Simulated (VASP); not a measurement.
# Ta3Si3N (R32) in VASP: single point with PBE

Aim: the single point of Ta3Si3N with PBE.

Everything below comes from runs of VASP 6.6.1. Logs are shortened: lines on timing, memory, paths and dates and some standing lists are left out, and cuts for length are marked.

**1. The cell of the first run**

Symmetry: R32, No. 155, trigonal system. The conventional cell has a = 5.864 Å, b = 5.864 Å, c = 10.944 Å, α = 90.00°, β = 90.00°, γ = 120.00°. Within 2.8 Å of Ta (site symmetry 2) lie 1 N at 2.01 Å and 6 Si at 2.61 to 2.74 Å. Within 3.5 Å of Si (site symmetry 2) lie 6 Ta at 2.61 to 2.74 Å and 2 N at 2.70 Å and 6 Si at 3.27 to 3.44 Å. Within 2.7 Å of N (site symmetry 32) lie 3 Ta at 2.01 Å and 6 Si at 2.70 Å.

The cell was generated, and may not be a known phase.

**2. Single point, PBE**

INCAR reads:

```
SYSTEM = Ta3Si3N
  PREC = Accurate
  ENCUT = 600
  EDIFF = 1E-6
  ISMEAR = 0
  SIGMA = 0.15
  LREAL = .False.
  LASPH = .True.
  NELM = 120
  ALGO = Normal
  ISIF = 2
  LWAVE = .False.
  LCHARG = .False.
  GGA = PE
  NBANDS = 34
  GGA_COMPAT = .False.
```

KPOINTS reads:

```
Automatic mesh
0
Gamma
  3 3 3
  0 0 0
```

POSCAR reads:

```
Ta3Si3N
1.0
    2.9322326249      1.6929252969      3.6479648661
   -2.9322326249      1.6929252969      3.6479648661
    0.0000000000     -3.3858505890      3.6479648683
Ta Si N
3 3 1
Direct
    0.8422708163      0.1577291837      0.5000000000
    0.5000000000      0.8422708163      0.1577291837
    0.1577291837      0.5000000000      0.8422708163
    0.6775989027      0.3224010973      0.0000000000
    0.0000000000      0.6775989027      0.3224010973
    0.3224010973      0.0000000000      0.6775989027
    0.5000000000      0.5000000000      0.5000000000
```

Potentials or basis: VASP PAW PBE potentials, release 64 (Ta_pv, Si, N).

Run with:

```
$ cat potpaw_PBE.64/Ta_pv/POTCAR potpaw_PBE.64/Si/POTCAR potpaw_PBE.64/N/POTCAR > POTCAR
$ mpirun -np 1 vasp_std > vasp.out
```

OUTCAR:

```text
SYSTEM = Ta3Si3N
   PREC = Accurate
   ENCUT = 600
   EDIFF = 1E-6
   ISMEAR = 0
   LREAL = .False.
   LASPH = .True.
   NELM = 120
   ISIF = 2
   GGA = PE

 ion  position               nearest neighbor table
   1  0.842  0.158  0.500-   7 2.01   6 2.61   5 2.61   4 2.67   4 2.67   5 2.74   6 2.74   2 3.34
                             3 3.34   3 3.34   2 3.34   3 3.48   2 3.48
   2  0.500  0.842  0.158-   7 2.01   6 2.61   4 2.61   5 2.67   5 2.67   6 2.74   4 2.74   1 3.34
                             1 3.34   3 3.34   3 3.34   3 3.48   1 3.48
   3  0.158  0.500  0.842-   7 2.01   5 2.61   4 2.61   6 2.67   6 2.67   5 2.74   4 2.74   1 3.34
                             1 3.34   2 3.34   2 3.34   2 3.48   1 3.48
   4  0.678  0.322  0.000-   2 2.61   3 2.61   1 2.67   1 2.67   2 2.74   3 2.74
   5  0.000  0.678  0.322-   3 2.61   1 2.61   2 2.67   2 2.67   3 2.74   1 2.74
   6  0.322  0.000  0.678-   2 2.61   1 2.61   3 2.67   3 2.67   2 2.74   1 2.74
   7  0.500  0.500  0.500-   2 2.01   3 2.01   1 2.01

  LATTYP: Found a trigonal (rhomboedric) cell.
 ALAT       =     4.9771107976
 COS(alpha) =     0.3058198019

  Lattice vectors:

 A1 = (   2.9322326249,   1.6929252969,   3.6479648661)
 A2 = (  -2.9322326249,   1.6929252969,   3.6479648661)
 A3 = (   0.0000000000,  -3.3858505890,   3.6479648683)

Analysis of symmetry for initial positions (statically):
=====================================================================
 Subroutine PRICEL returns:
 Original cell was already a primitive cell.

 Routine SETGRP: Setting up the symmetry group for a
 trigonal (rhombohedral) supercell.

 Subroutine GETGRP returns: Found  6 space group operations
 (whereof  6 operations were pure point group operations)
 out of a pool of 12 trial point group operations.

The static configuration has the point symmetry D_3 .

Analysis of symmetry for dynamics (positions and initial velocities):
=====================================================================
 Subroutine PRICEL returns:
 Original cell was already a primitive cell.

 Routine SETGRP: Setting up the symmetry group for a
 trigonal (rhombohedral) supercell.

 Subroutine GETGRP returns: Found  6 space group operations
 (whereof  6 operations were pure point group operations)
 out of a pool of 12 trial point group operations.

The dynamic configuration has the point symmetry D_3 .

 Subroutine INISYM returns: Found  6 space group operations
 (whereof  6 operations are pure point group operations),
 and found     1 'primitive' translations

----------------------------------------------------------------------------------------

[... 91 lines left out ...]
   POTIM  = 0.5000    time-step for ionic-motion
   TEBEG  =    0.0;   TEEND  =   0.0 temperature during run
   PSTRESS=    0.0 pullay stress
   NELECT =      50.0000    total number of electrons
   NUPDOWN=      -1.0000    fix difference up-down
   EMIN   =  10.00;   EMAX   =-10.00  energy-range for DOS
   EFERMI =   0.00;   METHOD = LEGACY
   ISMEAR =     0;   SIGMA  =   0.15  broadening in eV -4-tet -1-fermi 0-gaus
   EFERMI_NEDOS =   21; number of points for ismear=-14 and -15
   IALGO  =     38    algorithm
   IMIX   =      4    mixing-type and parameters
     AMIX     =   0.40;   BMIX     =  1.00
     AMIX_MAG =   1.60;   BMIX_MAG =  1.00
  volume/ion in A,a.u.               =      15.52       104.75
  Fermi-wavevector in a.u.,A,eV,Ry     =   1.263918  2.388458 21.735143  1.597488
  Thomas-Fermi vector in A             =   2.397250
   LORBIT       =      0    0 simple, 1 ext, 2 COOP (PROOUT), +10 PAW based schemes
   GGA     = PE    functional components
   LHFCALC =     F    Hartree Fock is set to
   AEXX    =    0.0000 exact exchange contribution
   IVDW    =     0    specifies the selected vdW correction
   LEPSILON=     F    determine dielectric tensor
   LRPA    =     F    only Hartree local field effects (RPA)
 non-spin polarized calculation
 Gauss-broadening in eV      SIGMA  =   0.15
  energy-cutoff  :      600.00
  volume of cell :      108.65
 maximum number of plane-waves:      3632
   NGX = 19   NGY = 19   NGZ = 19

 number of electron      50.0000000 magnetization

 Free energy of the ion-electron system (eV)
  ---------------------------------------------------
  ext. energy  EPLUGINS =         0.00000000
  ---------------------------------------------------
  free energy    TOTEN  =       -61.41065428 eV

  energy without entropy =      -61.37967233  energy(sigma->0) =      -61.39516330

 E-fermi :   7.1239     XC(G=0): -11.7431

 val. band max:        7.0777192590   @ k =  -0.3333   0.3333   0.3333
 cond. band min:       7.2142159613   @ k =   0.3333   0.3333   0.3333
 fundamental gap:      0.1364967023
 Fermi energy:         7.1238909526

 k-point     1 :       0.0000    0.0000    0.0000
  band No.  band energies     occupation
      1     -27.6879      2.00000
      2     -27.6107      2.00000
      3     -27.6107      2.00000
      4     -27.5001      2.00000
      5     -27.4147      2.00000
      6     -27.4147      2.00000
[... 211 lines left out ...]
     33      10.7720      0.00000
     34      10.9803      0.00000

------------------------ aborting loop because EDIFF is reached ----------------------------------------

  FORCE on cell =-STRESS in cart. coord.  units (eV):
  Direction    XX          YY          ZZ          XY          YZ          ZX
  --------------------------------------------------------------------------------------
  -------------------------------------------------------------------------------------
  Total        0.1225540      0.1225540     -0.0558710      0.0000000     -0.0000000      0.0000000
  in kB        1.8071736      1.8071736     -0.8238709      0.0000000     -0.0000000      0.0000000
  external PRESSURE =       0.9301588 kB  Pullay stress =       0.0000000 kB

 VOLUME and BASIS-vectors are now :
 -----------------------------------------------------------------------------
  energy-cutoff  :      600.00
  volume of cell :      108.65
      direct lattice vectors                 reciprocal lattice vectors
     2.932232625  1.692925297  3.647964866     0.170518531  0.098448920  0.091375149
    -2.932232625  1.692925297  3.647964866    -0.170518531  0.098448920  0.091375149
     0.000000000 -3.385850589  3.647964868     0.000000000 -0.196897840  0.091375149

 POSITION                                       TOTAL-FORCE (eV/Angst)
 -----------------------------------------------------------------------------------
      2.00724      0.00000      5.47195         0.085550      0.000000      0.000000
     -1.00362      1.73832      5.47195        -0.042775      0.074088     -0.000000
     -1.00362     -1.73832      5.47195        -0.042775     -0.074088      0.000000
      1.04152      1.69293      3.64796         0.013407      0.000000     -0.000000
     -1.98688      0.05552      3.64796        -0.006703      0.011611     -0.000000
      0.94536     -1.74845      3.64796        -0.006703     -0.011611      0.000000
      0.00000      0.00000      5.47195         0.000000      0.000000      0.000000
 -----------------------------------------------------------------------------------
    total drift:                               -0.000000     -0.000000      0.000000

  FREE ENERGIE OF THE ION-ELECTRON SYSTEM (eV)
  ---------------------------------------------------
  free  energy   TOTEN  =       -61.4106542765 eV

  energy  without entropy=      -61.3796723270  energy(sigma->0) =      -61.39516330
```

OSZICAR:

```text
N       E                     dE             d eps       ncg     rms          rms(c)
DAV:   1     0.418107374338E+03    0.41811E+03   -0.27944E+04   408   0.159E+03
DAV:   2    -0.427402854607E+02   -0.46085E+03   -0.44450E+03   468   0.411E+02
DAV:   3    -0.663683146359E+02   -0.23628E+02   -0.23110E+02   536   0.841E+01
DAV:   4    -0.668250887867E+02   -0.45677E+00   -0.45499E+00   496   0.122E+01
DAV:   5    -0.668340196357E+02   -0.89308E-02   -0.89129E-02   552   0.157E+00    0.323E+01
DAV:   6    -0.621781294472E+02    0.46559E+01   -0.30972E+01   560   0.310E+01    0.142E+01
DAV:   7    -0.614670619555E+02    0.71107E+00   -0.46201E+00   544   0.117E+01    0.860E+00
DAV:   8    -0.614291786387E+02    0.37883E-01   -0.71399E-01   512   0.432E+00    0.193E+00
DAV:   9    -0.614113901874E+02    0.17788E-01   -0.12658E-01   560   0.180E+00    0.535E-01
DAV:  10    -0.614104899741E+02    0.90021E-03   -0.22793E-02   496   0.857E-01    0.275E-01
DAV:  11    -0.614106829178E+02   -0.19294E-03   -0.28072E-03   504   0.265E-01    0.774E-02
DAV:  12    -0.614106584560E+02    0.24462E-04   -0.22689E-04   520   0.770E-02    0.440E-02
DAV:  13    -0.614106569684E+02    0.14876E-05   -0.55377E-05   552   0.371E-02    0.148E-02
DAV:  14    -0.614106546258E+02    0.23427E-05   -0.11139E-05   488   0.190E-02    0.699E-03
DAV:  15    -0.614106542765E+02    0.34927E-06   -0.11671E-06   312   0.725E-03
   1 F= -.61410654E+02 E0= -.61395163E+02  d E =-.309819E-01
```

stdout:

```text
POSCAR found type information on POSCAR TaSiN
 POSCAR found :  3 types and       7 ions
 scaLAPACK will be used
 LDA part: xc-table for (Slater+PW92), standard interpolation
 POSCAR, INCAR and KPOINTS ok, starting setup
 FFT: planning ... GRIDC
 FFT: planning ... GRID_SOFT
 FFT: planning ... GRID
 WAVECAR not read
 entering main loop
```

It took 35 s on 1 thread of Intel Xeon (Emerald Rapids), shared host; peak memory 0.25 GiB.

What came out:

* Free energy: -61.4107 eV
* Pressure: 0.1 GPa
* Largest force: 0.086 eV/Å
* Band gap on the k mesh: zero (bands 25 and 26 overlap by 0.32 eV)

Forces on the atoms (eV/Å):
```
Ta   0.086  0.000  0.000
Ta  -0.043  0.074  0.000
Ta  -0.043 -0.074  0.000
Si   0.013  0.000  0.000
Si  -0.007  0.012  0.000
Si  -0.007 -0.012  0.000
N    0.000  0.000  0.000
```

Caveat: the k points lie up to 0.45 Å⁻¹ apart; spin-orbit coupling is left out, which moves the levels of the heavy elements.

The gap in the log of VASP goes by the Fermi energy; the results here count the filled bands.